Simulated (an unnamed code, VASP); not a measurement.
H2Os in VASP and in the unnamed code

```
CELL_PARAMETERS angstrom
2.58256 0.00000 0.00000
0.00000 2.58256 0.00000
0.00000 0.00000 3.47101
ATOMIC_POSITIONS crystal
H 0.50000 0.50000 0.50000
H 0.00000 0.00000 0.50000
Os 0.00000 0.00000 0.00000
```

Alike in both runs: functional PBE; k mesh 18 × 18 × 14; occupations gaussian, width 0.1 eV; no spin polarisation.

The unnamed code relaxed the structure, and its values are those at the end. VASP's run is a single point on that final structure, the one shown.

```csv
,VASP,unnamed code
version,VASP 6.6.1,unnamed code
potentials or method,"VASP PAW PBE potentials, release 64 (H, Os)","scalar-relativistic, plane waves, PAW"
plane-wave cutoff (eV),520,420
valence electrons in the cell,10,18
```

|  | VASP | unnamed code | unnamed code less VASP |
| --- | --- | --- | --- |
| gap on the k mesh at the Fermi level (eV) | none | none | - |
| pressure (GPa) | 0.4 | 0.0 | -0.37 |

A gap of «none» marks a metal or a gap that the smearing closes. With one functional, cell and mesh, what is left measures potentials, basis and numerics. VASP's potentials hold 10 valence electrons a cell and the unnamed code's 18, so a difference there can come from the potentials and not from the codes.

Neither program's run includes spin-orbit coupling.

Time and hardware:

|  | VASP | unnamed code |
| --- | --- | --- |
| wall time | not given | 31 s |
| run on | 1 core | 1 thread |
| processor | Intel Xeon 6975P-C (Granite Rapids) | Arm Neoverse V2 |
| launch command | `mpirun -np 1 vasp_std > vasp.out` | `dft run input.yaml --threads 1 --pin off --max-ram 2560MiB --backend cpu --events-out ev --progress --plain --runs-dir out` |

Each run was timed once on a host shared with other jobs, which can slow it. The unnamed code's time covers its whole relaxation, of 5 steps. The unnamed code was a development build.
